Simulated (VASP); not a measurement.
A run of VASP 6.6.1 is set up as follows.

Contents of INCAR:

```
ALGO = Normal
EDIFF = 1E-6
ENCUT = 520
GGA = PS
ISIF = 2
ISMEAR = 0
IVDW = 12
LASPH = True
LCHARG = False
LREAL = False
LWAVE = False
NBANDS = 8
NELM = 60
PREC = Accurate
SIGMA = 0.15
```

The input KPOINTS:

```
k-points
0
Gamma
  12 12 12
```

Contents of POSCAR:

```
P
1.0
    4.4865501003      0.0000000000      0.0000000000
    0.0000000000      4.4865501003      0.0000000000
    0.0000000000      0.0000000000      4.1591000000
P
1
Direct
    0.0000000000      0.0000000000      0.0000000000
```

Potentials or basis: VASP PAW PBE potentials, release 64 (P).

The run is started by

```bash
$ cat potpaw_PBE.64/P/POTCAR > POTCAR
$ mpirun -np 1 vasp_std > vasp.out
```

Task: Predict the dispersion energy per atom.

Result: -0.076 eV.

Task: Predict the band gap on the k mesh.

Result: Zero (an odd number of electrons rules out a gap without spin polarisation).

Task: Estimate the pressure.

Result: -3.6 GPa.

Stress tensor (GPa, compression positive):
```
-3.24  0.00  0.00
 0.00 -3.24  0.00
 0.00  0.00 -4.47
```

Caveat: the cell differs from its parent crystal (strain +0.050 along x and y, -0.050 along z); the cell stands under tension; the nearest neighbours stand farther apart than a usual bond; the PAW data sets were made with another functional, which shifts forces and pressure a little; an odd number of electrons without spin polarisation forces a metal; a magnetic or distorted state may lie lower.

Cost: the PBEsol+D3(BJ) single point behind this needed 58 s (wall time) on one MPI rank of AMD EPYC 9R14 (Zen 4). The host was shared, so the time is rough.
